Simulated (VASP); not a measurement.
## Mg2CdN2: single point with LDA

The system is Mg2CdN2.

```
CELL_PARAMETERS angstrom
3.26865 0.00000 0.00000
-1.63433 2.83074 0.00000
0.00000 0.00000 6.46254
ATOMIC_POSITIONS crystal
Mg 0.66667 0.33333 0.15344
Mg 0.33333 0.66667 0.84656
Cd 0.00000 0.00000 0.50000
N 0.66667 0.33333 0.77223
N 0.33333 0.66667 0.22777
```

This cell differs from its parent crystal: strain -0.080 along x and y, +0.080 along z.

```yaml
Program: VASP 6.6.1
Task: single point
Functional: LDA
Potentials_or_basis: VASP PAW LDA potentials, release 64 (Mg, Cd, N)
Cutoff: 520 eV
k_mesh: 12 × 12 × 6
Occupations: gaussian, width 0.03 eV
Spin: no spin polarisation
```

```yaml
Pressure: 7.7 GPa
Largest_force: 0.625 eV/Å
Band_gap_on_the_k_mesh: 0.14 eV (least direct gap 0.26 eV)
```

Forces in eV/Å, atoms in the order of the input:
```
Mg   0.000  0.000 -0.018
Mg   0.000  0.000  0.018
Cd   0.000  0.000  0.000
N    0.000  0.000 -0.625
N    0.000  0.000  0.625
```

Stress tensor (GPa, compression positive):
```
 16.84   0.00   0.00
  0.00  16.84   0.00
  0.00   0.00 -10.65
```

Levels at points of the mesh, in eV from the valence-band top:
| k point | band 10 | band 11 | band 12 | band 13 | band 14 | band 15 | band 16 | band 17 |
| --- | --- | --- | --- | --- | --- | --- | --- | --- |
| (0.00, 0.00, 0.00) | -0.23 | -0.23 | -0.11 | -0.11 | 0.14 | 5.49 | 6.52 | 10.35 |
| (0.50, 0.00, 0.00) | -2.80 | -1.18 | -1.14 | -0.24 | 3.30 | 3.64 | 5.26 | 7.01 |
| (0.00, 0.00, 0.50) | -0.33 | -0.33 | 0.00 | 0.00 | 2.95 | 3.47 | 7.55 | 9.16 |
| (0.50, 0.00, 0.50) | -1.80 | -0.90 | -0.83 | -0.60 | 2.43 | 2.88 | 6.61 | 7.84 |

Run time: 45 s on 1 thread of AMD EPYC 9R45 96-Core Processor (Zen 5) (shared host), peak memory 0.22 GiB.

Caveat: the cell differs from its parent crystal (strain -0.080 along x and y, +0.080 along z); the stress differs along the axes, from -11 to 17 GPa; semilocal functionals underestimate gaps, and a narrow one can read as zero. A k mesh can miss the band edges.
